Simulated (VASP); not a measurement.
# NiMoIrPdW (P-6m2) in VASP: relaxation of cell and atoms with PBE

Aim: the relaxation of cell and atoms of NiMoIrPdW with PBE.

Program: VASP 6.6.1. These are calculated values, not measurements. Logs are shortened: lines on timing, memory, paths and dates and some standing lists are left out, and cuts for length are marked.

## 1. The cell of the first run

It takes space group P-6m2 (No. 187, hexagonal). Conventional cell: a = 4.447 Å, b = 4.447 Å, c = 4.679 Å, α = 90.00°, β = 90.00°, γ = 120.00°. Within 3.1 Å of Ni (site symmetry -6m2) lie 2 Mo at 2.34 Å and 3 W at 2.57 Å. Within 3.1 Å of Mo (site symmetry -6m2) lie 2 Ni at 2.34 Å and 3 Pd at 2.57 Å and 3 Ir at 2.57 Å. Within 3.5 Å of Pd (site symmetry -6m2) lie 3 Mo at 2.57 Å and 3 Ir at 2.57 Å and 6 Ni at 3.47 Å and 6 W at 3.47 Å. Ir (site symmetry -6m2) has 2 W at 2.34 Å and 3 Mo at 2.57 Å and 3 Pd at 2.57 Å within 3.1 Å. W (site symmetry -6m2) has 2 Ir at 2.34 Å and 3 Ni at 2.57 Å within 3.1 Å.

The cell was generated, and may not be a known phase.

## 2. Relaxation of cell and atoms, PBE, collinear spin, ferromagnetic start

INCAR

```
SYSTEM = NiMoIrPdW
  PREC = Accurate
  ENCUT = 600
  EDIFF = 1E-7
  ISMEAR = 0
  SIGMA = 0.2
  LREAL = .False.
  LASPH = .True.
  NELM = 200
  ALGO = Normal
  ISIF = 3
  LWAVE = .False.
  LCHARG = .False.
  ISPIN = 2
  MAGMOM = 2 0 0 0 0
  LORBIT = 11
  LMAXMIX = 4
  GGA = PE
  IBRION = 2
  NSW = 36
  EDIFFG = -0.08
  GGA_COMPAT = .False.
  NELMIN = 4
```

KPOINTS

```
regular mesh
0
Gamma
  4 4 4
  0 0 0
```

POSCAR

```
NiMoIrPdW
1.0
    4.4470945700      0.0000000000      0.0000000000
   -2.2235472800      3.8512968700      0.0000000000
    0.0000000000      0.0000000000      4.6789501200
Ni Mo Pd Ir W
1 1 1 1 1
Direct
    0.0000000000      0.0000000000      0.0000000000
    0.0000000000      0.0000000000      0.5000000000
    0.3333333300      0.6666666700      0.5000000000
    0.6666666700      0.3333333300      0.5000000000
    0.6666666700      0.3333333300      0.0000000000
```

Potentials or basis: VASP PAW PBE potentials, release 64 (Ni, Mo_sv, Pd, Ir, W_sv).

On the command line:

```
$ cat potpaw_PBE.64/Ni/POTCAR potpaw_PBE.64/Mo_sv/POTCAR potpaw_PBE.64/Pd/POTCAR potpaw_PBE.64/Ir/POTCAR potpaw_PBE.64/W_sv/POTCAR > POTCAR
$ mpirun -np 1 vasp_std > vasp.out
```

OUTCAR:

```text
SYSTEM = NiMoIrPdW
   PREC = Accurate
   ENCUT = 600
   EDIFF = 1E-7
   ISMEAR = 0
   LREAL = .False.
   LASPH = .True.
   NELM = 200
   ISIF = 3
   ISPIN = 2
   LORBIT = 11
   GGA = PE
   IBRION = 2
   NSW = 36
   EDIFFG = -0.08
   NELMIN = 4

 ion  position               nearest neighbor table
   1  0.000  0.000  0.000-   2 2.34   2 2.34   5 2.57   5 2.57   5 2.57
   2  0.000  0.000  0.500-   1 2.34   1 2.34   4 2.57   3 2.57   3 2.57   4 2.57   4 2.57   3 2.57
                             5 3.47   5 3.47   5 3.47   5 3.47   5 3.47   5 3.47
   3  0.333  0.667  0.500-   2 2.57   4 2.57   4 2.57   2 2.57   2 2.57   4 2.57
   4  0.667  0.333  0.500-   5 2.34   5 2.34   2 2.57   3 2.57   3 2.57   2 2.57   2 2.57   3 2.57

   5  0.667  0.333  0.000-   4 2.34   4 2.34   1 2.57   1 2.57   1 2.57   2 3.47   2 3.47   2 3.47
                             2 3.47   2 3.47   2 3.47

  LATTYP: Found a hexagonal cell.
 ALAT       =     4.4470945700
 C/A-ratio  =     1.0521364109

  Lattice vectors:

 A1 = (   4.4470945700,   0.0000000000,   0.0000000000)
 A2 = (  -2.2235472800,   3.8512968700,   0.0000000000)
 A3 = (   0.0000000000,   0.0000000000,   4.6789501200)

Analysis of symmetry for initial positions (statically):
=====================================================================
 Subroutine PRICEL returns:
 Original cell was already a primitive cell.

 Routine SETGRP: Setting up the symmetry group for a
 hexagonal supercell.

 Subroutine GETGRP returns: Found 12 space group operations
 (whereof 12 operations were pure point group operations)
 out of a pool of 24 trial point group operations.

The static configuration has the point symmetry D_3h.

Analysis of symmetry for dynamics (positions and initial velocities):
=====================================================================
 Subroutine PRICEL returns:
 Original cell was already a primitive cell.

 Routine SETGRP: Setting up the symmetry group for a
 hexagonal supercell.

 Subroutine GETGRP returns: Found 12 space group operations
 (whereof 12 operations were pure point group operations)
 out of a pool of 24 trial point group operations.

The dynamic configuration has the point symmetry D_3h.

Analysis of structural, dynamic, and magnetic symmetry:
=====================================================================
 Subroutine PRICEL returns:
 Original cell was already a primitive cell.

 Routine SETGRP: Setting up the symmetry group for a
 hexagonal supercell.

 Subroutine GETGRP returns: Found 12 space group operations
 (whereof 12 operations were pure point group operations)
 out of a pool of 24 trial point group operations.

[... 114 lines left out ...]
  volume/ion in A,a.u.               =      16.03       108.16
  Fermi-wavevector in a.u.,A,eV,Ry     =   1.461355  2.761561 29.056054  2.135560
  Thomas-Fermi vector in A             =   2.577697
   LORBIT       =     11    0 simple, 1 ext, 2 COOP (PROOUT), +10 PAW based schemes
   GGA     = PE    functional components
   LHFCALC =     F    Hartree Fock is set to
   AEXX    =    0.0000 exact exchange contribution
   IVDW    =     0    specifies the selected vdW correction
   LEPSILON=     F    determine dielectric tensor
   LRPA    =     F    only Hartree local field effects (RPA)
 conjugate gradient relaxation of ions
 spin polarized calculation
 Gauss-broadening in eV      SIGMA  =   0.20
  energy-cutoff  :      600.00
  volume of cell :       80.14
 maximum number of plane-waves:      2701
 NGX is ok and might be reduce to    36

--------------------------------------- Ionic step        1  -------------------------------------------

 number of electron      57.0000006 magnetization      -0.0000414

 number of electron      57.0000006 magnetization       0.0000104

 Free energy of the ion-electron system (eV)
  ---------------------------------------------------
  ext. energy  EPLUGINS =         0.00000000
  ---------------------------------------------------
  free energy    TOTEN  =       -39.33172663 eV

  energy without entropy =      -39.26828481  energy(sigma->0) =      -39.30000572

------------------------ aborting loop because EDIFF is reached ----------------------------------------

  FORCE on cell =-STRESS in cart. coord.  units (eV):
  Direction    XX          YY          ZZ          XY          YZ          ZX
  --------------------------------------------------------------------------------------
  -------------------------------------------------------------------------------------
  Total       10.8942450     10.8942450     11.0885087      0.0000000      0.0000000      0.0000000
  in kB      217.8090616    217.8090615    221.6929827      0.0000003      0.0000000      0.0000000
  external PRESSURE =     219.1037019 kB  Pullay stress =       0.0000000 kB
[... 233 lines left out ...]
 number of electron      56.9999999 magnetization       0.0000000

 number of electron      56.9999999 magnetization      -0.0000000

 Free energy of the ion-electron system (eV)
  ---------------------------------------------------
  ext. energy  EPLUGINS =         0.00000000
  ---------------------------------------------------
  free energy    TOTEN  =       -39.81371380 eV

  energy without entropy =      -39.74755878  energy(sigma->0) =      -39.78063629

 E-fermi :   8.1188     XC(G=0): -12.0811

 val. band max:        8.0631082857   @ k =   0.2500   0.0000   0.2500
 cond. band min:       8.1209674377   @ k =   0.2500   0.2500   0.5000
 fundamental gap:      0.0578591520
 Fermi energy:         8.1188369410

 spin component 1

 k-point     1 :       0.0000    0.0000    0.0000
  band No.  band energies     occupation
      1     -66.5415      1.00000
      2     -53.2617      1.00000
      3     -30.7152      1.00000
      4     -30.6819      1.00000
      5     -30.6819      1.00000
      6     -27.4426      1.00000
[... 445 lines left out ...]
     34       9.3375      0.00000
     35       9.6202      0.00000
 Fermi energy:         8.1188369410

 spin component 2

 k-point     1 :       0.0000    0.0000    0.0000
  band No.  band energies     occupation
      1     -66.5415      1.00000
      2     -53.2617      1.00000
      3     -30.7152      1.00000
      4     -30.6819      1.00000
      5     -30.6819      1.00000
      6     -27.4426      1.00000
[... 477 lines left out ...]
  FREE ENERGIE OF THE ION-ELECTRON SYSTEM (eV)
  ---------------------------------------------------
  free  energy   TOTEN  =       -39.8137138032 eV

  energy  without entropy=      -39.7475587780  energy(sigma->0) =      -39.78063629

 reached required accuracy - stopping structural energy minimisation

 total charge

# of ion       s       p       d       tot
------------------------------------------
    1        0.566   0.411   8.311   9.288
    2        2.363   6.166   3.831  12.360
    3        0.508   0.505   8.548   9.562
    4        0.851   0.726   7.137   8.714
    5        2.395   6.178   3.265  11.838
--------------------------------------------------
tot          6.683  13.987  31.092  51.762

 magnetization (x)

# of ion       s       p       d       tot
------------------------------------------
    1        0.000   0.000   0.000   0.000
    2       -0.000  -0.000  -0.000  -0.000
    3        0.000   0.000  -0.000   0.000
    4       -0.000  -0.000   0.000  -0.000
    5        0.000   0.000   0.000   0.000
--------------------------------------------------
tot          0.000  -0.000   0.000   0.000
```

OSZICAR:

```text
N       E                     dE             d eps       ncg     rms          rms(c)
DAV:   1     0.728392330752E+03    0.72839E+03   -0.32550E+04  1736   0.202E+03
[... 113 lines left out ...]
DAV:   4    -0.398147777796E+02    0.86424E-03   -0.90168E-03  2372   0.132E+00    0.249E-01
DAV:   5    -0.398138010893E+02    0.97669E-03   -0.46271E-03  2386   0.616E-01    0.835E-02
DAV:   6    -0.398137183836E+02    0.82706E-04   -0.55771E-04  2178   0.190E-01    0.332E-02
DAV:   7    -0.398137153022E+02    0.30815E-05   -0.39253E-05  2245   0.513E-02    0.154E-02
DAV:   8    -0.398137144938E+02    0.80835E-06   -0.93447E-06  2400   0.279E-02    0.730E-03
DAV:   9    -0.398137138648E+02    0.62903E-06   -0.24362E-06  2450   0.140E-02    0.202E-03
DAV:  10    -0.398137138032E+02    0.61610E-07   -0.22088E-07  1169   0.372E-03
   7 F= -.39813714E+02 E0= -.39780636E+02  d E =-.172895E-02  mag=    -0.0000
```

CONTCAR:

```text
NiMoIrPdW
   1.00000000000000
     4.5905174361343697    0.0000000001872592   -0.0000000000000000
    -2.2952587127437591    3.9755047153990040   -0.0000000000000000
     0.0000000000000000    0.0000000000000000    4.8086973361713206
  Ni              Mo              Pd              Ir              W
     1     1     1     1     1
Direct
     0.0000000000000000    0.0000000000000000    1.0000000000000000
     0.0000000000000000    0.0000000000000000    0.5000000000000000
     0.3333333300000021    0.6666666699999979    0.5000000000000000
     0.6666666699999979    0.3333333300000021    0.5000000000000000
     0.6666666699999979    0.3333333300000021    1.0000000000000000

  0.00000000E+00  0.00000000E+00  0.00000000E+00
  0.00000000E+00  0.00000000E+00  0.00000000E+00
  0.00000000E+00  0.00000000E+00  0.00000000E+00
  0.00000000E+00  0.00000000E+00  0.00000000E+00
  0.00000000E+00  0.00000000E+00  0.00000000E+00
```

It took 9.5 min on 1 thread of Oxide Virtual Turin-like, shared host; peak memory 0.29 GiB.

Results:

* Free energy: -39.8137 eV
* Relaxed volume: 17.55 Å³/atom
* Relaxed cell: a = 4.591 Å, b = 4.591 Å, c = 4.809 Å, α = 90.00°, β = 90.00°, γ = 120.00°
* Space group after relaxing (to 0.1 Å): P-6m2 (No. 187)
* Energy gained by relaxing: 96.4 meV/atom
* Ionic steps: 7
* Pressure after relaxing: 0.2 GPa
* Net moment: 0.00 μB per cell
* Valence electrons inside the program's atomic spheres: Ni 9.29; Mo 12.36; Pd 9.56; Ir 8.71; W 11.84

Step by step:
```
step  energy change (eV)  largest force (eV/Å)  pressure (GPa)  volume (Å³)
   1              0.0000                0.0000           21.91        80.14
   2              1.4421                0.0000          -24.37       108.34
   3             -0.4777                0.0000           -1.33        88.42
   4             -0.4803                0.0000           -0.18        87.88
   5             -0.4803                0.0000            0.19        87.72
   6             -0.4810                0.0000            0.20        87.78
   7             -0.4820                0.0000            0.18        87.76
```

Final structure:
```
Ni Mo Pd Ir W
1.0
     4.59052    0.00000    0.00000
    -2.29526    3.97550    0.00000
     0.00000    0.00000    4.80870
Ni Mo Pd Ir W
1 1 1 1 1
Direct
  0.00000 0.00000 0.00000
  0.00000 0.00000 0.50000
  0.33333 0.66667 0.50000
  0.66667 0.33333 0.50000
  0.66667 0.33333 0.00000
```

Caveat: the k points lie up to 0.40 Å⁻¹ apart in the final cell; the moments typed at the start vanished in this run; spin-orbit coupling is left out, which moves the levels of the heavy elements.
